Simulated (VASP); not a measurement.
Set up this calculation in VASP 6.6.1, as the native input.

```
Task                   : electric field gradients
Functional             : PBE
Potentials or basis    : VASP PAW PBE potentials, release 64 (Se)
Cutoff                 : 520 eV
k mesh                 : 6 × 6 × 6
Occupations            : fermi-dirac, width 0.01 eV
Spin                   : no spin polarisation
Dipole correction      : no
Further INCAR settings : ALGO = Normal; EDIFF = 1e-08; NBANDS = 27
```

The structure of Se lies in POSCAR:

```
Se
1.0
    5.6428711972      3.2579132047      1.4664214464
   -5.6428711972      3.2579132047      1.4664214464
    0.0000000000     -6.5158264094      1.4664214464
Se
6
Direct
    0.2806600000      0.1625100000      0.9181800000
    0.9181800000      0.2806600000      0.1625100000
    0.1625100000      0.9181800000      0.2806600000
    0.7193400000      0.8374900000      0.0818200000
    0.0818200000      0.7193400000      0.8374900000
    0.8374900000      0.0818200000      0.7193400000
```

One way to write it, as run:

INCAR

```
ALGO = Normal ; EDIFF = 1E-8
ENCUT = 520 ; GGA = PE
ISIF = 2 ; ISMEAR = -1
LASPH = True ; LCHARG = False
LEFG = True ; LREAL = False
LWAVE = False ; NBANDS = 27
NELM = 60 ; PREC = Accurate
SIGMA = 0.01
```

KPOINTS

```
k-points
0
Gamma
  6 6 6
```

Potentials or basis: VASP PAW PBE potentials, release 64 (Se).

The run is started by

```console
$ cat potpaw_PBE.64/Se/POTCAR > POTCAR
$ mpirun -np 1 vasp_std > vasp.out
```

It gave:

```
Pressure                                : 4.1 GPa
Largest force                           : 0.748 eV/Å
Band gap on the k mesh                  : 1.23 eV (least direct gap 1.46 eV)
Largest electric field gradient by atom : Se -549.7 V/Å²
```

Caveat: the cell stands under pressure; this functional lacks dispersion, which holds the molecules together, so the pressure and a relaxed volume are unreliable; without QUAD_EFG the Cq values of the log hold for a quadrupole moment of 1 mb, not for the nuclei.

It took 2.9 min on 1 thread of Intel(R) Xeon(R) 6975P-C (Granite Rapids) (shared host), peak memory 0.39 GiB.
